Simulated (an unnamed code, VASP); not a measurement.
# CaF2: VASP beside the unnamed code

The input INCAR:

```
PREC = Accurate ; ENCUT = 600
EDIFF = 1E-6 ; ISMEAR = -1
SIGMA = 0.02 ; LREAL = F
LASPH = T ; NELM = 120
ALGO = Normal ; ISIF = 2
LWAVE = F ; LCHARG = T
GGA = PS ; LELF = T
LVHAR = T ; NBANDS = 19
GGA_COMPAT = F
```

The input KPOINTS:

```
Automatic mesh
0
Gamma
  8 8 8
```

Contents of POSCAR:

```
CaF2
1.0
    0.0000000000      2.7312500000      2.7312500000
    2.7312500000      0.0000000000      2.7312500000
    2.7312500000      2.7312500000      0.0000000000
Ca F
1 2
Direct
    0.0000000000      0.0000000000      0.0000000000
    0.2500000000      0.2500000000      0.2500000000
    0.7500000000      0.7500000000      0.7500000000
```

Input for the unnamed code:

```yaml
crystal:
  lattice:
    - [0.0, 2.73125, 2.73125]
    - [2.73125, 0.0, 2.73125]
    - [2.73125, 2.73125, 0.0]
  atoms:
    - { symbol: Ca, position: [0.0, 0.0, 0.0] }
    - { symbol: F, position: [0.25, 0.25, 0.25] }
    - { symbol: F, position: [0.75, 0.75, 0.75] }
kpoints:
  mp_grid: { grid: [8, 8, 8] }
  band_path:
    path:
      - [0.0, 0.0, 0.0]
      - [0.5, 0.0, 0.5]
      - [0.625, 0.25, 0.625]
      - [0.375, 0.375, 0.75]
      - [0.0, 0.0, 0.0]
      - [0.5, 0.5, 0.5]
      - [0.5, 0.25, 0.75]
      - [0.5, 0.0, 0.5]
    npoints: 14
scf:
  occupations: { method: fermi_dirac, width: 0.02 }
hamiltonian:
  xc: pbesol
  pseudopotentials: { kind: all_electron, lapw: { basis_error: 0.001 } }
output:
  forces: true
  stress: true
  eigenvalues: true
  fatbands: true
  populations: true
  dos: { projected: true, de: 0.2, e_range: [-14, 8] }
```

Alike in both runs: task single point; functional PBEsol; k mesh 8 × 8 × 8; occupations fermi-dirac, width 0.02 eV; no spin polarisation.

|  | VASP | unnamed code |
| --- | --- | --- |
| version | VASP 6.6.1 | unnamed code |
| potentials or method | VASP PAW PBE potentials, release 64 (Ca_sv, F), cutoff 600 eV | all-electron LAPW, scalar-relativistic |

The unnamed code gave:

```
gap on the k mesh at the Fermi level (eV) : 7.10
pressure (GPa)                            : -1.9
```

Problem. What did VASP give for the same quantities?

Solution. gap on the k mesh at the Fermi level (eV): 7.09; pressure (GPa): -1.7.

VASP's potentials were made for PBE, not for PBEsol. The unnamed code ran all-electron here, and VASP with PAW potentials.

How long it took:

|  | VASP | unnamed code |
| --- | --- | --- |
| wall time | not given | 19 s |
| run on | 1 core | 1 thread |
| processor | Intel Xeon 6975P-C (Granite Rapids) | Arm Neoverse V1 |
| launch command | `mpirun -np 1 vasp_std > vasp.out` | `dft run input.yaml --threads 1 --pin off --max-ram 6144MiB --backend cpu --events-out ev --progress --plain --runs-dir out` |

Each time is that of a single run on a host shared with other jobs, which can slow it. A run may also have computed things that aren't shown. The unnamed code was a development build. These times show the scale of the cost.
